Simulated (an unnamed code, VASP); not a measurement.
## Zn2CdSe3 in VASP and in the unnamed code

```
Zn Cd Se
1.0
     4.83518    0.00000    0.00000
    -2.41759    4.18739    0.00000
     0.00000    0.00000    8.10837
Zn Cd Se
2 1 3
Direct
  0.00000 0.00000 0.74806
  0.00000 0.00000 0.25194
  0.00000 0.00000 0.50000
  0.50000 0.00000 0.50000
  0.00000 0.50000 0.50000
  0.50000 0.50000 0.50000
```

Alike in both runs: task relaxation of cell and atoms; functional PBE; k mesh 3 × 3 × 2; occupations gaussian, width 0.15 eV; no spin polarisation.

|  | VASP | unnamed code |
| --- | --- | --- |
| version | VASP 6.6.1 | unnamed code |
| potentials or method | VASP PAW PBE potentials, release 64 (Zn, Cd, Se), cutoff 600 eV | scalar-relativistic, plane waves, PAW |
| valence electrons in the cell | 54 | 92 |

|  | VASP | unnamed code | unnamed code less VASP |
| --- | --- | --- | --- |
| gap on the k mesh at the Fermi level, each at its own relaxed structure (eV) | none | none | - |
| relaxed volume (Å³/atom) | 39.22 | 39.26 | +0.040 |
| relaxed cell length with the largest relative difference (Å) | 7.740 | 7.721 | -0.0194 |

A gap of «none» marks a metal or a gap that the smearing closes. VASP's potentials hold 54 valence electrons a cell and the unnamed code's 92, so a difference there can come from the potentials and not from the codes.

The k mesh is coarse, so the values compare programs but aren't converged. Noted on VASP's run: the volume moved by over 15 %.

How long it took:

|  | VASP | unnamed code |
| --- | --- | --- |
| wall time | not given | 170 s |
| run on | 1 core | 1 thread |
| processor | Intel Xeon Platinum 8488C (Sapphire Rapids) | Intel Xeon at 2.5 GHz (Skylake/Cascade Lake) |
| launch command | `mpirun -np 1 vasp_std > vasp.out` | `dft run input.yaml --threads 1 --pin off --max-ram 2560MiB --backend cpu --events-out ev --progress --plain --runs-dir out` |

Each time is that of a single run on a host shared with other jobs, which can slow it. The unnamed code's time covers its whole relaxation, of 12 steps. The unnamed code was a development build.
